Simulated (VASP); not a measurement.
# HgTe (F-43m) in VASP: a series of runs, part 2 of 2

VASP 6.6.1.

## 4. Vibrations by perturbation theory, LDA (32.65 Å³/atom)

This run uses another cell than the first one, of 32.65 Å³/atom.

Input file INCAR:

```
PREC = Accurate
ENCUT = 500
EDIFF = 1E-8
ISMEAR = -1
SIGMA = 0.15
LREAL = False
LASPH = True
NELM = 120
ALGO = Normal
ISIF = 2
LWAVE = False
LCHARG = False
GGA = CA
IBRION = 8
NSW = 1
GGA_COMPAT = False
```

Input file KPOINTS:

```
Automatic mesh
0
Gamma
  12 12 12
```

Input file POSCAR:

```
HgTe
1.0
    0.0000000000      3.1961819354      3.1961819354
    3.1961819354      0.0000000000      3.1961819354
    3.1961819354      3.1961819354      0.0000000000
Hg Te
1 1
Direct
    0.0000000000      0.0000000000      0.0000000000
    0.7500000000      0.7500000000      0.7500000000
```

Potentials or basis: VASP PAW LDA potentials, release 64 (Hg, Te).

The run is started by

```bash
> cat potpaw_LDA.64/Hg/POTCAR potpaw_LDA.64/Te/POTCAR > POTCAR
> mpirun -np 1 vasp_std > vasp.out
```

OUTCAR:

```text
PREC = Accurate
   ENCUT = 500
   EDIFF = 1E-8
   ISMEAR = -1
   LREAL = False
   LASPH = True
   NELM = 120
   ISIF = 2
   GGA = CA
   IBRION = 8
   NSW = 1

 ion  position               nearest neighbor table
   1  0.000  0.000  0.000-   2 2.77   2 2.77   2 2.77   2 2.77
   2  0.750  0.750  0.750-   1 2.77   1 2.77   1 2.77   1 2.77

  LATTYP: Found a face centered cubic cell.
 ALAT       =     6.3923638708

  Lattice vectors:

 A1 = (   0.0000000000,   3.1961819354,   3.1961819354)
 A2 = (   3.1961819354,   0.0000000000,   3.1961819354)
 A3 = (   3.1961819354,   3.1961819354,   0.0000000000)

Analysis of symmetry for initial positions (statically):
=====================================================================
 Subroutine PRICEL returns:
 Original cell was already a primitive cell.

 Routine SETGRP: Setting up the symmetry group for a
 face centered cubic supercell.

 Subroutine GETGRP returns: Found 24 space group operations
 (whereof 24 operations were pure point group operations)
 out of a pool of 48 trial point group operations.

The static configuration has the point symmetry T_d .

Analysis of symmetry for dynamics (positions and initial velocities):
=====================================================================
 Subroutine PRICEL returns:
 Original cell was already a primitive cell.

 Routine SETGRP: Setting up the symmetry group for a
 face centered cubic supercell.

 Subroutine GETGRP returns: Found 24 space group operations
 (whereof 24 operations were pure point group operations)
 out of a pool of 48 trial point group operations.

The dynamic configuration has the point symmetry T_d .

 Subroutine INISYM returns: Found 24 space group operations
 (whereof 24 operations are pure point group operations),
 and found     1 'primitive' translations

----------------------------------------------------------------------------------------

                                     Primitive cell

  volume of cell :      65.3017

  direct lattice vectors                    reciprocal lattice vectors
     0.000000000  3.196181935  3.196181935    -0.156436652  0.156436652  0.156436652
     3.196181935  0.000000000  3.196181935     0.156436652 -0.156436652  0.156436652
     3.196181935  3.196181935  0.000000000     0.156436652  0.156436652 -0.156436652

  length of vectors
     4.520083841  4.520083841  4.520083841     0.270956229  0.270956229  0.270956229

  position of ions in fractional coordinates (direct lattice)
     0.000000000  0.000000000  0.000000000
     0.750000000  0.750000000  0.750000000

  ion indices of the primitive-cell ions
   primitive index   ion index
                 1           1
                 2           2

----------------------------------------------------------------------------------------

 KPOINTS: Automatic mesh
[... 132 lines left out ...]
      6      -3.7337      2.00000
      7       2.4837      1.99787
      8       3.2682      1.66786
      9       3.2682      1.66786
     10       3.2682      1.66786
     11       7.3656      0.00000
     12       7.3656      0.00000
     13       7.3656      0.00000
[... 354 lines left out ...]
  band No.  band energies     occupation
      1      -8.3420      2.00000
      2      -4.1542      2.00000
      3      -4.1252      2.00000
      4      -3.7567      2.00000
      5      -3.7231      2.00000
      6      -3.4006      2.00000
      7      -2.3275      2.00000
      8       0.9574      2.00000
      9       1.9437      1.99994
     10       5.0387      0.00008
     11       7.6629      0.00000
     12       8.7774      0.00000
     13       9.9251      0.00000

 [... further k-points ...]
[... 5 lines left out ...]
  --------------------------------------------------------------------------------------
  -------------------------------------------------------------------------------------
  Total        0.5336869      0.5336869      0.5336869      0.0000000      0.0000000     -0.0000000
  in kB       13.0940086     13.0940086     13.0940086      0.0000000      0.0000000     -0.0000000
  external PRESSURE =      13.0940086 kB  Pullay stress =       0.0000000 kB

 VOLUME and BASIS-vectors are now :
 -----------------------------------------------------------------------------
  energy-cutoff  :      500.00
  volume of cell :       65.30
      direct lattice vectors                 reciprocal lattice vectors
     0.000000000  3.196181935  3.196181935    -0.156436652  0.156436652  0.156436652
     3.196181935  0.000000000  3.196181935     0.156436652 -0.156436652  0.156436652
     3.196181935  3.196181935  0.000000000     0.156436652  0.156436652 -0.156436652

 POSITION                                       TOTAL-FORCE (eV/Angst)
 -----------------------------------------------------------------------------------
      0.00000      0.00000      0.00000        -0.000000      0.000000     -0.000000
      4.79427      4.79427      4.79427         0.000000     -0.000000      0.000000
 -----------------------------------------------------------------------------------
    total drift:                               -0.000000     -0.000000     -0.000000

  FREE ENERGIE OF THE ION-ELECTRON SYSTEM (eV)
  ---------------------------------------------------
  free  energy   TOTEN  =        -5.0339280397 eV

  energy  without entropy=       -5.0268361468  energy(sigma->0) =       -5.03038209

[... ionic steps 2 to 3 ...]

--------------------------------------- Ionic step        4  -------------------------------------------

------------------------ aborting loop because EDIFF is reached ----------------------------------------

[... ionic steps 5 to 6 ...]

--------------------------------------- Ionic step        7  -------------------------------------------

 Free energy of the ion-electron system (eV)
  ---------------------------------------------------
  ---------------------------------------------------
  free energy    TOTEN  =        -0.04854259 eV

  energy without entropy =       -0.04854259

------------------------ aborting loop because EDIFF is reached ----------------------------------------

 INTERNAL STRAIN TENSOR  FOR ION    2  DIRECTION 1   (eV/Angst):
 -----------------------------------------------------------------------------
     0.00270  0.00000  0.00000
     0.00000  0.00249  6.35440
     0.00000  6.35440  0.00249

 INTERNAL STRAIN TENSOR FOR ION    2 for displacements in x,y,z  (eV/Angst):
          X           Y           Z          XY          YZ          ZX
  --------------------------------------------------------------------------------
  x     0.00000     0.00000     0.00000     0.00000     6.35440     0.00000
  y    -0.00000     0.00000    -0.00000     0.00000     0.00000     6.35440
  z     0.00000     0.00000     0.00000     6.35440     0.00000     0.00000

 SECOND DERIVATIVES (NOT SYMMETRIZED)
 ------------------------------------
               1X          1Y          1Z          2X          2Y          2Z
  1X    -4.394929    0.000000    0.000000    4.394929    0.000000    0.000000
  1Y     0.000000   -4.394929    0.000000    0.000000    4.394929    0.000000
  1Z     0.000000    0.000000   -4.394929    0.000000    0.000000    4.394929
  2X     4.399054    0.000000    0.000000   -4.399054    0.000000    0.000000
  2Y     0.000000    4.399054    0.000000    0.000000   -4.399054    0.000000
  2Z     0.000000    0.000000    4.399054    0.000000    0.000000   -4.399054

 Eigenvectors and eigenvalues of the dynamical matrix
 ----------------------------------------------------

   1 f  =    3.712222 THz    23.324576 2PiTHz  123.826385 cm-1    15.352508 meV
             X         Y         Z           dx          dy          dz
      0.000000  0.000000  0.000000     0.000000    0.623359    0.000000
      4.794273  4.794273  4.794273     0.000000   -0.781936    0.000000
[... 21 lines left out ...]
   6 f/i=    0.000849 THz     0.005334 2PiTHz    0.028316 cm-1     0.003511 meV
             X         Y         Z           dx          dy          dz
      0.000000  0.000000  0.000000     0.000000    0.000000    0.781936
      4.794273  4.794273  4.794273     0.000000    0.000000    0.623359

--------------------------------------------------------------------------------------------------------

 ELASTIC MODULI CONTR FROM IONIC RELAXATION (kBar)
 Direction    XX          YY          ZZ          XY          YZ          ZX
 --------------------------------------------------------------------------------
 XX          -0.0000      0.0000      0.0000     -0.0000     -0.0000      0.0000
 YY           0.0000     -0.0000      0.0000     -0.0000      0.0000     -0.0000
 ZZ           0.0000      0.0000     -0.0000     -0.0000      0.0000      0.0000
 XY          -0.0000     -0.0000     -0.0000   -237.0511      0.0000      0.0000
 YZ          -0.0000      0.0000      0.0000      0.0000   -237.0511      0.0000
 ZX           0.0000     -0.0000      0.0000      0.0000      0.0000   -237.0511
 --------------------------------------------------------------------------------
```

OSZICAR:

```text
N       E                     dE             d eps       ncg     rms          rms(c)
DAV:   1     0.104111114631E+03    0.10411E+03   -0.79338E+03  1880   0.116E+03
DAV:   2    -0.860249161794E+00   -0.10497E+03   -0.99246E+02  2012   0.264E+02
DAV:   3    -0.522359132745E+01   -0.43633E+01   -0.43276E+01  2322   0.560E+01
DAV:   4    -0.526876903640E+01   -0.45178E-01   -0.45162E-01  2566   0.517E+00
[... 40 lines left out ...]
RMM:   9    -0.485425340563E-01   -0.19924E-07    0.61198E-09 12221   0.610E-05    0.136E-05
RMM:  10    -0.485425614714E-01   -0.27415E-07   -0.74658E-09 12611   0.136E-05    0.566E-06
RMM:  11    -0.485425872642E-01   -0.25793E-07    0.11739E-08 11365   0.531E-06    0.302E-06
RMM:  12    -0.485425900645E-01   -0.28003E-08    0.52710E-09  8249   0.165E-06    0.496E-07
 Linear response finished
```

stdout:

```text
POSCAR found type information on POSCAR HgTe
 POSCAR found :  2 types and       2 ions
 scaLAPACK will be used
 LDA part: xc-table for (Slater(with rela. corr.)+CA(PZ))
 , standard interpolation
 POSCAR, INCAR and KPOINTS ok, starting setup
 FFT: planning ... GRIDC
 FFT: planning ... GRID_SOFT
 FFT: planning ... GRID
 WAVECAR not read
 entering main loop
 Linear response reoptimize wavefunctions to high precision
 Linear response DOF=           2
 Linear response progress:
 first order change of Fermi-energy  -0.57162E-04
 force on displaced ion       1 direction 1 :  -4.395   0.000   0.000
 Linear response progress:
 first order change of Fermi-energy   0.21332E-03
 force on displaced ion       2 direction 1 :  -4.399  -0.000  -0.000
 Linear response finished
```

It took 12 min on 1 thread of Intel Xeon 6975P-C (Granite Rapids), shared host; peak memory 0.62 GiB.

Results:

| Quantity | Value |
| --- | --- |
| Highest phonon frequency at Γ, LO-TO splitting left out | 124 cm⁻¹ |

Phonon frequencies in cm⁻¹ (negative: imaginary):
| q point | frequencies |
| --- | --- |
| (0.000, 0.000, 0.000) | 0 0 0 124 124 124 |

Caveat: the cell stands under pressure or tension, which shifts response properties; spin-orbit coupling is left out, which moves the levels of the heavy elements.

## 5. Elastic constants, LDA

This run uses another cell than the first one, of 29.81 Å³/atom.

Input file INCAR:

```
SYSTEM = HgTe
  PREC = Accurate
  ENCUT = 500
  EDIFF = 1E-8
  ISMEAR = -1
  SIGMA = 0.15
  LREAL = .FALSE.
  LASPH = .TRUE.
  NELM = 120
  ALGO = Normal
  ISIF = 3
  LWAVE = .FALSE.
  LCHARG = .FALSE.
  NBANDS = 16
  IBRION = 6
  NFREE = 2
  POTIM = 0.015
  NSW = 1
  GGA_COMPAT = .FALSE.
```

Input file KPOINTS:

```
Automatic mesh
0
G
  12 12 12
  0 0 0
```

Input file POSCAR:

```
HgTe
1.0
    0.0000000000      3.1006277240      3.1006277240
    3.1006277240      0.0000000000      3.1006277240
    3.1006277240      3.1006277240      0.0000000000
Hg Te
1 1
Direct
    0.0000000000      0.0000000000      0.0000000000
    0.7500000000      0.7500000000      0.7500000000
```

Potentials or basis: VASP PAW LDA potentials, release 64 (Hg, Te).

The run is started by

```bash
> cat potpaw_LDA.64/Hg/POTCAR potpaw_LDA.64/Te/POTCAR > POTCAR
> mpirun -np 1 vasp_std > vasp.out
```

OUTCAR:

```text
SYSTEM = HgTe
   PREC = Accurate
   ENCUT = 500
   EDIFF = 1E-8
   ISMEAR = -1
   LREAL = .FALSE.
   LASPH = .TRUE.
   NELM = 120
   ISIF = 3
   IBRION = 6
   NFREE = 2
   POTIM = 0.015
   NSW = 1

 ion  position               nearest neighbor table
   1  0.000  0.000  0.000-   2 2.69   2 2.69   2 2.69   2 2.69
   2  0.750  0.750  0.750-   1 2.69   1 2.69   1 2.69   1 2.69

  LATTYP: Found a face centered cubic cell.
 ALAT       =     6.2012554480

  Lattice vectors:

 A1 = (   0.0000000000,   3.1006277240,   3.1006277240)
 A2 = (   3.1006277240,   0.0000000000,   3.1006277240)
 A3 = (   3.1006277240,   3.1006277240,   0.0000000000)

Analysis of symmetry for initial positions (statically):
=====================================================================
[... 877 lines left out ...]
  x     0.00000    -0.00000    -0.00000     0.00000   -11.03135     0.00000
  y    -0.00000     0.00000    -0.00000     0.00000     0.00000   -11.03135
  z    -0.00000    -0.00000     0.00000   -11.03135     0.00000     0.00000

 INTERNAL STRAIN TENSOR FOR ION    2 for displacements in x,y,z  (eV/Angst):
          X           Y           Z          XY          YZ          ZX
  --------------------------------------------------------------------------------
  x    -0.00000    -0.00000    -0.00000     0.00000    11.03677     0.00000
  y     0.00000    -0.00000     0.00000     0.00000     0.00000    11.03677
  z    -0.00000    -0.00000    -0.00000    11.03677     0.00000     0.00000

 Eigenvectors and eigenvalues of the dynamical matrix
 ----------------------------------------------------

   1 f  =    4.476292 THz    28.125372 2PiTHz  149.313029 cm-1    18.512448 meV
             X         Y         Z           dx          dy          dz
      0.000000  0.000000  0.000000     0.000000   -0.623418    0.000000
      4.650942  4.650942  4.650942    -0.000000    0.781889    0.000000
[... 21 lines left out ...]
   6 f/i=    0.000685 THz     0.004304 2PiTHz    0.022849 cm-1     0.002833 meV
             X         Y         Z           dx          dy          dz
      0.000000  0.000000  0.000000    -0.049629   -0.709258    0.325330
      4.650942  4.650942  4.650942    -0.039571   -0.565508    0.259393

--------------------------------------------------------------------------------------------------------

 ELASTIC MODULI CONTR FROM IONIC RELAXATION (kBar)
 Direction    XX          YY          ZZ          XY          YZ          ZX
 --------------------------------------------------------------------------------
 XX          -0.0000      0.0000     -0.0000      0.0000      0.0000     -0.0000
 YY           0.0000     -0.0000      0.0000      0.0000      0.0000      0.0000
 ZZ          -0.0000      0.0000     -0.0000      0.0000      0.0000     -0.0000
 XY           0.0000      0.0000      0.0000   -511.7561      0.0000      0.0000
 YZ           0.0000      0.0000      0.0000      0.0000   -511.7561      0.0000
 ZX          -0.0000      0.0000     -0.0000      0.0000      0.0000   -511.7561
 --------------------------------------------------------------------------------

 TOTAL ELASTIC MODULI (kBar)
 Direction    XX          YY          ZZ          XY          YZ          ZX
 --------------------------------------------------------------------------------
 XX         818.4703    718.1769    718.1769     -0.0000      0.0000     -0.0000
 YY         718.1769    818.4703    718.1769      0.0000      0.0000      0.0000
 ZZ         718.1769    718.1769    818.4703      0.0000      0.0000     -0.0000
 XY          -0.0000      0.0000      0.0000    158.4137     -0.0000      0.0000
 YZ           0.0000      0.0000      0.0000     -0.0000    158.4137      0.0000
 ZX          -0.0000      0.0000     -0.0000      0.0000      0.0000    158.4137
 --------------------------------------------------------------------------------
```

stdout:

```text
POSCAR found type information on POSCAR HgTe
 POSCAR found :  2 types and       2 ions
 scaLAPACK will be used
 LDA part: xc-table for (Slater(with rela. corr.)+CA(PZ))
 , standard interpolation
 POSCAR, INCAR and KPOINTS ok, starting setup
 FFT: planning ... GRIDC
 FFT: planning ... GRID_SOFT
 FFT: planning ... GRID
 WAVECAR not read
 entering main loop
 Found     2 degrees of freedom:
 Adding 6 more for cell shape distortion
 Finite differences POTIM= 0.01500 DOF=   8
 bond charge predicted
 Finite differences progress:
 bond charge predicted
 Finite differences progress:
 bond charge predicted
 Finite differences progress:
 bond charge predicted
 Finite differences progress:
 bond charge predicted
 Finite differences progress:
 bond charge predicted
 Finite differences progress:
 bond charge predicted
 Finite differences progress:
 bond charge predicted
 Finite differences progress:
 bond charge predicted
 Finite differences progress:
 bond charge predicted
 Finite differences progress:
 bond charge predicted
 Finite differences progress:
 bond charge predicted
 Finite differences progress:
 bond charge predicted
 Finite differences progress:
 bond charge predicted
 Finite differences progress:
 bond charge predicted
 Finite differences progress:
 bond charge predicted
 Finite differences progress:
```

It took 32 min on 1 thread of Intel Xeon Platinum 8375C at 2.90GHz (Ice Lake), shared host; peak memory 0.75 GiB.

What came out:

```yaml
Elastic_constants_C11_C12_C44: 89, 79, 16 GPa
Voigt_bulk_modulus: 83 GPa
Highest_phonon_frequency_at_Γ_LO-TO_splitting_left_out: 149 cm⁻¹
```

Phonon frequencies in cm⁻¹ (negative: imaginary):
```
              q point        frequencies
(0.000, 0.000, 0.000)  0 0 0 149 149 149
```

Elastic tensor in Voigt notation (GPa, in the Cartesian axes of the cell as first typed):
```
89 79 79  0  0  0
79 89 79  0  0  0
79 79 89  0  0  0
 0  0  0 16  0  0
 0  0  0  0 16  0
 0  0  0  0  0 16
```

Clamped-ion elastic tensor (GPa):
```
89 79 79  0  0  0
79 89 79  0  0  0
79 79 89  0  0  0
 0  0  0 67  0  0
 0  0  0  0 67  0
 0  0  0  0  0 67
```

Pressure term: the cell is under a pressure of 7.5 GPa, the mean of the first three numbers on the first "in kB" line of OUTCAR. That line isn't among those quoted here. By convention, VASP's IBRION = 6 tables give the curvature of the energy in logarithmic strain, while the moduli and stability follow from the slopes of stress against strain. In a stressed cell the two differ by the pressure in the nine constants of the upper-left block (C11, C12, …, C33). So 7.5 GPa was added to those nine, and the others, such as C44, are unchanged. That makes C11 89 GPa in place of 82, and the Voigt bulk modulus 83 GPa in place of 75. The table in the OUTCAR excerpt is as VASP printed it.

Caveat: the cell is under stress, which shifts elastic constants; spin-orbit coupling is left out, which moves the levels of the heavy elements.
